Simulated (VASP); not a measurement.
# LiPr3N2 (P-3m1) in VASP: further runs

LiPr3N2 is run at these levels: PBE; tasks: relaxation of shape and atoms at fixed volume, relaxation of cell and atoms.

Program: VASP 6.6.1. These are calculated values, not measurements. Logs are shortened: lines on timing, memory, paths and dates and some standing lists are left out, and cuts for length are marked.

## 1. The cell of the first run

Symmetry: P-3m1, No. 164, trigonal system. The conventional cell has a = 3.701 Å, b = 3.701 Å, c = 12.217 Å, α = 90.00°, β = 90.00°, γ = 120.00°. Li (site symmetry -3m) has 6 Li at 3.70 Å and 6 Pr at 3.85 Å and 6 N at 4.97 Å within 5.0 Å. Pr (site symmetry 3m) has 3 N at 2.49 Å within 3.3 Å. Pr (site symmetry -3m) has 6 N at 2.68 Å and 12 Pr at 3.60 to 3.70 Å within 3.8 Å. N (site symmetry 3m) has 6 Pr at 2.49 to 2.68 Å within 3.3 Å.

## 2. Relaxation of shape and atoms at fixed volume, PBE (24.15 Å³/atom)

File INCAR:

```
SYSTEM = LiPr3N2
ALGO = Normal ; EDIFF = 1E-7
EDIFFG = -0.01 ; ENCUT = 750
GGA = PE ; GGA_COMPAT = .False.
IBRION = 2 ; ISIF = 4
ISMEAR = 0 ; LASPH = .True.
LCHARG = .False. ; LMAXMIX = 6
LREAL = .False. ; LWAVE = .False.
NELM = 200 ; NELMIN = 4
NSW = 50 ; PREC = Accurate
SIGMA = 0.1
```

File KPOINTS:

```
k-points
0
Gamma
  12 12 4
  0 0 0
```

File POSCAR:

```
LiPr3N2
1.0
    3.7010278383      0.0000000000      0.0000000000
   -1.8505139192      3.2051841281      0.0000000000
    0.0000000000      0.0000000000     12.2172472498
Li Pr N
1 3 2
Direct
    0.0000000000      0.0000000000      0.0000000000
    0.3333333333      0.6666666667      0.2624275591
    0.6666666667      0.3333333333      0.7375724409
    0.0000000000      0.0000000000      0.5000000000
    0.3333333333      0.6666666667      0.6329563057
    0.6666666667      0.3333333333      0.3670436943
```

Potentials or basis: VASP PAW PBE potentials, release 64 (Li_sv, Pr_3, N), 4f in core.

Run with:

```console
> cat potpaw_PBE.64/Li_sv/POTCAR potpaw_PBE.64/Pr_3/POTCAR potpaw_PBE.64/N/POTCAR > POTCAR
> mpirun -np 1 vasp_std > vasp.out
```

OUTCAR:

```text
SYSTEM = LiPr3N2
   EDIFF = 1E-7
   EDIFFG = -0.01
   ENCUT = 750
   GGA = PE
   IBRION = 2
   ISIF = 4
   ISMEAR = 0
   LASPH = .True.
   LREAL = .False.
   NELM = 200
   NELMIN = 4
   NSW = 50
   PREC = Accurate

 ion  position               nearest neighbor table
   1  0.000  0.000  0.000-
   2  0.333  0.667  0.262-   6 2.49   6 2.49   6 2.49   4 3.60   4 3.60   4 3.60
   3  0.667  0.333  0.738-   5 2.49   5 2.49   5 2.49   4 3.60   4 3.60   4 3.60
   4  0.000  0.000  0.500-   5 2.68   6 2.68   6 2.68   5 2.68   6 2.68   5 2.68   2 3.60   3 3.60
                             2 3.60   3 3.60   3 3.60   2 3.60
   5  0.333  0.667  0.633-   3 2.49   3 2.49   3 2.49   4 2.68   4 2.68   4 2.68
   6  0.667  0.333  0.367-   2 2.49   2 2.49   2 2.49   4 2.68   4 2.68   4 2.68

  LATTYP: Found a hexagonal cell.
 ALAT       =     3.7010278383
 C/A-ratio  =     3.3010417061

  Lattice vectors:

 A1 = (   3.7010278383,   0.0000000000,   0.0000000000)
 A2 = (  -1.8505139192,   3.2051841281,   0.0000000000)
 A3 = (   0.0000000000,   0.0000000000,  12.2172472498)

Analysis of symmetry for initial positions (statically):
=====================================================================
 Subroutine PRICEL returns:
 Original cell was already a primitive cell.

 Routine SETGRP: Setting up the symmetry group for a
 hexagonal supercell.

 Subroutine GETGRP returns: Found 12 space group operations
 (whereof 12 operations were pure point group operations)
 out of a pool of 24 trial point group operations.

The static configuration has the point symmetry D_3d.

Analysis of symmetry for dynamics (positions and initial velocities):
=====================================================================
 Subroutine PRICEL returns:
 Original cell was already a primitive cell.

 Routine SETGRP: Setting up the symmetry group for a
 hexagonal supercell.

 Subroutine GETGRP returns: Found 12 space group operations
 (whereof 12 operations were pure point group operations)
 out of a pool of 24 trial point group operations.

The dynamic configuration has the point symmetry D_3d.

 Subroutine INISYM returns: Found 12 space group operations
 (whereof 12 operations are pure point group operations),
 and found     1 'primitive' translations

----------------------------------------------------------------------------------------

                                     Primitive cell

  volume of cell :     144.9268

  direct lattice vectors                    reciprocal lattice vectors
     3.701027838  0.000000000  0.000000000     0.270195212  0.155997278  0.000000000
    -1.850513919  3.205184128  0.000000000     0.000000000  0.311994556  0.000000000
     0.000000000  0.000000000 12.217247250     0.000000000  0.000000000  0.081851499

  length of vectors
     3.701027838  3.701027838 12.217247250     0.311994556  0.311994556  0.081851499

  position of ions in fractional coordinates (direct lattice)
     0.000000000  0.000000000  0.000000000
     0.333333333  0.666666667  0.262427559
     0.666666667  0.333333333  0.737572441
     0.000000000  0.000000000  0.500000000
     0.333333333  0.666666667  0.632956306
     0.666666667  0.333333333  0.367043694

  ion indices of the primitive-cell ions
   primitive index   ion index
                 1           1
                 2           2
                 3           3
                 4           4
                 5           5
                 6           6

----------------------------------------------------------------------------------------

 KPOINTS: k-points

Automatic generation of k-mesh.
 Grid dimensions read from file:
 generate k-points for:   12   12    4

 Generating k-lattice:

  Cartesian coordinates                     Fractional coordinates (reciprocal lattice)
     0.022516268  0.012999773  0.000000000     0.083333333  0.000000000  0.000000000
     0.000000000  0.025999546  0.000000000     0.000000000  0.083333333  0.000000000
     0.000000000  0.000000000  0.020462875     0.000000000  0.000000000  0.250000000

  Length of vectors
     0.025999546  0.025999546  0.020462875

  Shift w.r.t. Gamma in fractional coordinates (k-lattice)
     0.000000000  0.000000000  0.000000000

 Subroutine IBZKPT returns following result:
 ===========================================

 Found     69 irreducible k-points:

 Following reciprocal coordinates:
            Coordinates               Weight
  0.000000  0.000000  0.000000      1.000000
  0.083333  0.000000  0.000000      6.000000
  0.166667  0.000000  0.000000      6.000000
  0.250000  0.000000  0.000000      6.000000
  0.333333 -0.000000  0.000000      6.000000
  0.416667  0.000000  0.000000      6.000000
[... 16 lines left out ...]
  0.166667  0.000000  0.250000      6.000000
  0.000000  0.166667  0.250000      6.000000
 [... further k-points ...]
   k-points           NKPTS =     69   k-points in BZ     NKDIM =     69   number of bands    NBANDS=     27
   number of dos      NEDOS =    301   number of ions     NIONS =      6
   total plane-waves  NPLWV = 145152
   dimension x,y,z NGX =    36 NGY =   36 NGZ =  112
   dimension x,y,z NGXF=    72 NGYF=   72 NGZF=  224
   ions per type =               1   3   2
   NGX,Y,Z   is equivalent  to a cutoff of  16.17, 16.17, 15.24 a.u.
   NGXF,Y,Z  is equivalent  to a cutoff of  32.34, 32.34, 30.48 a.u.
 SYSTEM =  LiPr3N2
   PREC   = accura    normal or accurate (medium, high low for compatibility)
   ISTART =      0    job   : 0-new  1-cont  2-samecut
   ICHARG =      2    charge: 1-file 2-atom 10-const
   ISPIN  =      1    spin polarized calculation?
   LNONCOLLINEAR =      F non collinear calculations
   LSORBIT =      F    spin-orbit coupling
   LASPH  =      T    aspherical Exc in radial PAW
   ENCUT  =  750.0 eV  55.12 Ry    7.42 a.u.   8.26  8.26 27.28*2*pi/ulx,y,z
   NELM   =    200;   NELMIN=  4; NELMDL= -5     # of ELM steps
   EDIFF  = 0.1E-06   stopping-criterion for ELM
   LREAL  =      F    real-space projection
   EDIFFG = -.1E-01   stopping-criterion for IOM
   NSW    =     50    number of steps for IOM
   IBRION =      2    ionic relax: 0-MD 1-quasi-New 2-CG
   NFREE  =      1    steps in history (QN), initial steepest desc. (CG)
   ISIF   =      4    stress and relaxation
   ISYM   =      2    0-nonsym 1-usesym 2-fastsym
   POTIM  = 0.5000    time-step for ionic-motion
   TEBEG  =    0.0;   TEEND  =   0.0 temperature during run
   PSTRESS=    0.0 pullay stress
   NELECT =      46.0000    total number of electrons
   NUPDOWN=      -1.0000    fix difference up-down
   EMIN   =  10.00;   EMAX   =-10.00  energy-range for DOS
   EFERMI =   0.00;   METHOD = LEGACY
   ISMEAR =     0;   SIGMA  =   0.10  broadening in eV -4-tet -1-fermi 0-gaus
   EFERMI_NEDOS =   21; number of points for ismear=-14 and -15
   IALGO  =     38    algorithm
   IMIX   =      4    mixing-type and parameters
     AMIX     =   0.40;   BMIX     =  1.00
     AMIX_MAG =   1.60;   BMIX_MAG =  1.00
  volume/ion in A,a.u.               =      24.15       163.00
  Fermi-wavevector in a.u.,A,eV,Ry     =   1.116721  2.110296 16.967349  1.247065
  Thomas-Fermi vector in A             =   2.253337
   LORBIT       =      0    0 simple, 1 ext, 2 COOP (PROOUT), +10 PAW based schemes
   GGA     = PE    functional components
   LHFCALC =     F    Hartree Fock is set to
   AEXX    =    0.0000 exact exchange contribution
   IVDW    =     0    specifies the selected vdW correction
   LEPSILON=     F    determine dielectric tensor
   LRPA    =     F    only Hartree local field effects (RPA)
 conjugate gradient relaxation of ions
 non-spin polarized calculation
 Gauss-broadening in eV      SIGMA  =   0.10
  energy-cutoff  :      750.00
  volume of cell :      144.93
 maximum number of plane-waves:      6788
 NGX is ok and might be reduce to    36

--------------------------------------- Ionic step        1  -------------------------------------------

 number of electron      45.9999998 magnetization

 Free energy of the ion-electron system (eV)
  ---------------------------------------------------
  ext. energy  EPLUGINS =         0.00000000
  ---------------------------------------------------
  free energy    TOTEN  =       -37.70588801 eV

  energy without entropy =      -37.68293720  energy(sigma->0) =      -37.69441260

------------------------ aborting loop because EDIFF is reached ----------------------------------------

  FORCE on cell =-STRESS in cart. coord.  units (eV):
  Direction    XX          YY          ZZ          XY          YZ          ZX
  --------------------------------------------------------------------------------------
  -------------------------------------------------------------------------------------
  Total       -1.9392815     -1.9392815     -1.8188781      0.0000000     -0.0000000      0.0000000
  in kB      -21.4389120    -21.4389120    -20.1078424      0.0000000     -0.0000000      0.0000000
  external PRESSURE =     -20.9952221 kB  Pullay stress =       0.0000000 kB
[... 225 lines left out ...]
  energy  without entropy=      -37.6979434040  energy(sigma->0) =      -37.70899788

--------------------------------------- Ionic step        7  -------------------------------------------

 number of electron      45.9999998 magnetization

 Free energy of the ion-electron system (eV)
  ---------------------------------------------------
  ext. energy  EPLUGINS =         0.00000000
  ---------------------------------------------------
  free energy    TOTEN  =       -37.72020299 eV

  energy without entropy =      -37.69812667  energy(sigma->0) =      -37.70916483

 E-fermi :   3.2950     XC(G=0):  -9.2069

 val. band max:        3.2936645098   @ k =  -0.0833   0.2500   0.2500
 cond. band min:       3.3000984315   @ k =   0.3333  -0.0000   0.2500
 fundamental gap:      0.0064339217
 Fermi energy:         3.2949812973

 k-point     1 :       0.0000    0.0000    0.0000
  band No.  band energies     occupation
      1     -43.6634      2.00000
      2     -33.2153      2.00000
      3     -33.2047      2.00000
      4     -32.6126      2.00000
      5     -16.0146      2.00000
      6     -15.5348      2.00000
[... 709 lines left out ...]
     26       4.5652      0.00000
     27       5.1067      0.00000

 [... further k-points ...]
[... 5 lines left out ...]
  --------------------------------------------------------------------------------------
  -------------------------------------------------------------------------------------
  Total       -0.9729817     -0.9729817     -0.9809280      0.0000000     -0.0000000      0.0000000
  in kB      -10.7563902    -10.7563902    -10.8442377      0.0000000     -0.0000000      0.0000000
  external PRESSURE =     -10.7856727 kB  Pullay stress =       0.0000000 kB
[... 21 lines left out ...]
  FREE ENERGIE OF THE ION-ELECTRON SYSTEM (eV)
  ---------------------------------------------------
  free  energy   TOTEN  =       -37.7202029929 eV

  energy  without entropy=      -37.6981266674  energy(sigma->0) =      -37.70916483

 reached required accuracy - stopping structural energy minimisation
```

It took 49 min on 1 thread of Intel Xeon 6975P-C (Granite Rapids), shared host; peak memory 0.72 GiB.

Results:

```
Free energy                  : -37.7202 eV
Energy gained by relaxing    : 2.4 meV/atom
Ionic steps                  : 7
Pressure after relaxing      : -1.1 GPa
Largest force after relaxing : 0.003 eV/Å
Band gap on the k mesh       : zero (bands 23 and 24 overlap by 0.69 eV)
```

Forces on the atoms (eV/Å):
```
Li   0.000  0.000  0.000
Pr   0.000  0.000  0.003
Pr   0.000  0.000 -0.003
Pr   0.000  0.000  0.000
N    0.000  0.000  0.002
N    0.000  0.000 -0.002
```

Step by step:
```tsv
step	energy change (eV)	largest force (eV/Å)	pressure (GPa)	volume (Å³)
1	0.0000	0.2619	-2.10	144.93
2	-0.0057	0.1746	-1.85	144.93
3	-0.0100	0.0986	-1.37	144.93
4	-0.0120	0.0884	-1.27	144.93
5	-0.0130	0.0737	-1.13	144.93
6	-0.0142	0.0248	-1.10	144.93
7	-0.0143	0.0034	-1.08	144.93
```

Final structure:
```xyz
6
Lattice="3.6845 0.0000 0.0000 -1.8422 3.1908 0.0000 0.0000 0.0000 12.3273" Properties=species:S:1:pos:R:3 pbc="T T T"
Li    0.0000    0.0000    0.0000
Pr    0.0000    2.1272    3.2904
Pr    1.8422    1.0636    9.0369
Pr    0.0000    0.0000    6.1636
N     0.0000    2.1272    7.7800
N     1.8422    1.0636    4.5473
```

Levels at points of the mesh, in eV from the Fermi level:
```
           k point  band 20  band 21  band 22  band 23  band 24  band 25  band 26  band 27
(0.00, 0.00, 0.00)    -2.85    -2.85    -2.37    -0.83     0.65     1.37     1.37     1.53
(0.50, 0.00, 0.00)    -2.47    -2.38    -1.30     0.14     0.19     0.66     1.02     1.91
(0.00, 0.00, 0.50)    -2.85    -2.85    -2.22    -1.15     1.05     1.37     1.37     1.54
(0.50, 0.00, 0.50)    -2.47    -2.37    -1.28     0.10     0.15     0.66     1.01     2.11
```

Caveat: spin-orbit coupling is left out, which moves the levels of the heavy elements; the 4f electrons are frozen in the core, so they carry no moment and show no levels; the run has no spin polarisation.

## 3. Relaxation of cell and atoms, PBE

This run uses another cell than the first one, of 18.46 Å³/atom.

File INCAR:

```
SYSTEM = LiPr3N2
PREC = Accurate ; ENCUT = 750
EDIFF = 1E-7 ; ISMEAR = 0
SIGMA = 0.2 ; LREAL = .False.
LASPH = .True. ; NELM = 200
ALGO = Normal ; ISIF = 3
LWAVE = .False. ; LCHARG = .False.
GGA = PE ; IBRION = 2
NSW = 36 ; EDIFFG = -0.08
GGA_COMPAT = .False. ; NELMIN = 4
LMAXMIX = 6
```

File KPOINTS:

```
regular mesh
0
Gamma
  5 5 2
  0 0 0
```

File POSCAR:

```
LiPr3N2
1.0
    3.7387636800      0.0000000000      0.0000000000
   -1.8693818400      3.2378643200      0.0000000000
    0.0000000000      0.0000000000      9.1516264400
Li Pr N
1 3 2
Direct
    0.0000000000      0.0000000000      0.0000000000
    0.3333333300      0.6666666700      0.1659022100
    0.6666666700      0.3333333300      0.8340977900
    0.0000000000      0.0000000000      0.5000000000
    0.3333333300      0.6666666700      0.6559943000
    0.6666666700      0.3333333300      0.3440057000
```

Potentials or basis: VASP PAW PBE potentials, release 64 (Li_sv, Pr_3, N), 4f in core.

Run with:

```console
> cat potpaw_PBE.64/Li_sv/POTCAR potpaw_PBE.64/Pr_3/POTCAR potpaw_PBE.64/N/POTCAR > POTCAR
> mpirun -np 1 vasp_std > vasp.out
```

Run time: 15 min. Hardware: 1 thread of Intel Xeon Platinum 8488C (Sapphire Rapids), shared host; peak memory 0.4 GiB.

The run converged. Its results:

```yaml
Free_energy: -37.6986 eV
Relaxed_volume: 23.84 Å³/atom
Relaxed_cell: a = 3.676 Å, b = 3.676 Å, c = 12.221 Å, α = 90.00°, β = 90.00°, γ = 120.00°
Space_group_after_relaxing_to_0.1_Å: P-3m1 (No. 164)
Energy_gained_by_relaxing: 576.9 meV/atom
Ionic_steps: 17
Pressure_after_relaxing: -0.5 GPa
Largest_force_after_relaxing: 0.027 eV/Å
Band_gap_on_the_k_mesh: zero (bands 23 and 24 overlap by 0.23 eV)
```

Forces in eV/Å, atoms in the order of the input:
```
Li   0.000  0.000  0.000
Pr   0.000  0.000 -0.026
Pr   0.000  0.000  0.026
Pr   0.000  0.000  0.000
N    0.000  0.000 -0.027
N    0.000  0.000  0.027
```

Step by step:
```csv
step,energy change (eV),largest force (eV/Å),pressure (GPa),volume (Å³)
1,0.0000,4.5972,5.12,110.79
2,-1.9229,2.6029,-0.49,120.48
3,-2.5398,1.4475,-3.22,127.74
4,-2.5490,0.8067,-4.80,143.01
5,-2.6997,0.6053,-4.56,136.40
6,-2.7102,0.6218,-4.27,133.71
7,-2.8978,0.9457,4.34,122.04
8,-2.9372,0.7954,1.52,125.28
9,-3.0632,0.6115,0.96,126.39
10,-3.1545,0.5471,0.42,127.94
11,-3.1595,0.6618,0.32,128.30
12,-3.2759,0.5969,0.06,130.79
13,-3.3627,0.4911,-0.17,134.63
14,-3.3655,0.4649,-0.19,135.51
15,-3.4353,0.2385,1.39,136.37
16,-3.4372,0.1861,1.71,136.53
17,-3.4614,0.0274,-0.47,143.04
```

Final structure:
```
Li Pr N
1.0
     3.67632    0.00000    0.00000
    -1.83816    3.18378    0.00000
     0.00000    0.00000   12.22094
Li Pr N
1 3 2
Cartesian
  0.0000 0.0000 12.2209
  0.0000 2.1225 3.2542
  1.8382 1.0613 8.9667
  0.0000 0.0000 6.1105
  0.0000 2.1225 7.7276
  1.8382 1.0613 4.4933
```

Levels at points of the mesh, in eV from the Fermi level:
```
           k point  band 21  band 22  band 23  band 24  band 25  band 26
(0.00, 0.00, 0.00)    -2.86    -2.51    -0.89     0.72     1.41     1.41
(0.00, 0.00, 0.50)    -2.86    -2.34    -1.19     1.11     1.41     1.41
```

Caveat: the k points lie up to 0.39 Å⁻¹ apart in the final cell; the volume moved by over 15 % at a fixed basis, so the end points are rough; spin-orbit coupling is left out, which moves the levels of the heavy elements; the 4f electrons are frozen in the core, so they carry no moment and show no levels; the run has no spin polarisation.

The gap in the log of VASP goes by the Fermi energy; the results here count the filled bands.